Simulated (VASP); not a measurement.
## B2N: relaxation of cell and atoms with PBE

Crystal: B2N.

```
CELL_PARAMETERS angstrom
3.89397 0.00000 0.00000
0.00000 3.89397 0.00000
0.00000 0.00000 3.89397
ATOMIC_POSITIONS crystal
B 0.75000 0.75000 0.75000
B 0.25000 0.25000 0.75000
B 0.25000 0.75000 0.25000
B 0.75000 0.25000 0.25000
N 0.00000 0.00000 0.00000
N 0.50000 0.50000 0.50000
```

The cell was generated, and may not be a known phase.

```json
{
 "Program": "VASP 6.6.1",
 "Task": "relaxation of cell and atoms",
 "Functional": "PBE",
 "Potentials or basis": "VASP PAW PBE potentials, release 64 (B, N)",
 "Cutoff": "600 eV",
 "k mesh": "4 × 4 × 4",
 "Occupations": "gaussian, width 0.2 eV",
 "Spin": "no spin polarisation",
 "Dipole correction": "no",
 "Further INCAR settings": "ALGO = Normal; EDIFF = 1e-07; IBRION = 2; EDIFFG = -0.08; NSW = 36; ISIF = 3"
}
```

| Property | Result |
| --- | --- |
| Relaxed volume | 7.37 Å³/atom |
| Relaxed cell | a = 3.536 Å, b = 3.536 Å, c = 3.536 Å, α = 90.00°, β = 90.00°, γ = 90.00° |
| Space group after relaxing (to 0.1 Å) | Pn-3m (No. 224) |
| Energy gained by relaxing | 366.8 meV/atom |
| Ionic steps | 3 |
| Pressure after relaxing | 0.3 GPa |
| Band gap on the k mesh | zero (bands 11 and 12 overlap by 0.40 eV) |

The path:
```tsv
step	energy change (eV)	largest force (eV/Å)	pressure (GPa)	volume (Å³)
1	0.0000	0.0000	-37.57	59.04
2	-2.0559	0.0000	17.31	41.44
3	-2.2008	0.0000	0.27	44.22
```

Final structure:
```
B N
1.0
     3.53627    0.00000    0.00000
     0.00000    3.53627    0.00000
     0.00000    0.00000    3.53627
B N
4 2
Direct
  0.75000 0.75000 0.75000
  0.25000 0.25000 0.75000
  0.25000 0.75000 0.25000
  0.75000 0.25000 0.25000
  0.00000 0.00000 0.00000
  0.50000 0.50000 0.50000
```

Levels at points of the mesh, in eV from the Fermi level:
```tsv
k point	band 7	band 8	band 9	band 10	band 11	band 12	band 13	band 14	band 15
(0.00, 0.00, 0.00)	-8.08	-8.08	-5.14	-5.14	-3.05	2.92	2.92	2.92	7.07
(0.50, 0.00, 0.00)	-8.55	-8.55	-2.45	-2.45	0.00	0.00	2.39	2.39	2.70
(0.50, 0.50, 0.00)	-8.19	-8.19	-3.22	-3.22	0.23	0.23	3.09	3.09	3.95
(0.50, 0.50, 0.50)	-10.42	-10.42	-0.86	-0.86	-0.86	3.16	3.16	3.16	5.88
```

Wall time 32 s on 1 thread of Intel Xeon 8481C, on a shared host, peak memory 0.17 GiB.

Caveat: the k points lie up to 0.44 Å⁻¹ apart in the final cell; the volume moved by over 15 % at a fixed basis, so the end points are rough; semilocal functionals underestimate gaps, and a narrow one can read as zero.
